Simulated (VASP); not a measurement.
WS2, 27 atoms in the cell. The cell holds a slab with vacuum, 27 atoms: a = 9.472 Å, b = 9.472 Å, c = 22.712 Å, α = 90.00°, β = 90.00°, γ = 120.00°. 

```yaml
Program: VASP 6.6.1
Task: single point
Functional: PBE
Dispersion: D3(BJ)
Potentials_or_basis: VASP PAW PBE potentials, release 64 (S, W_sv)
Cutoff: 520 eV
k_mesh: 2 × 2 × 1
Occupations: gaussian, width 0.05 eV
Spin: no spin polarisation
Dipole_correction: yes
Further_INCAR_settings: LREAL = Auto; ALGO = Normal; EDIFF = 1e-06; NBANDS = 136
```

Potentials or basis: VASP PAW PBE potentials, release 64 (S, W_sv).

Run with:

```sh
$ cat potpaw_PBE.64/S/POTCAR potpaw_PBE.64/W_sv/POTCAR > POTCAR
$ mpirun -np 4 vasp_std > vasp.out
```

Hardware: 4 MPI ranks on Oxide Virtual Turin-like Processor, with other jobs on the host.

Estimate the wall time of this run.

Wall time 16 min on 4 MPI ranks on Oxide Virtual Turin-like Processor (shared host), peak memory 0.59 GiB a rank. Counts: scf iterations 26, k points 4.
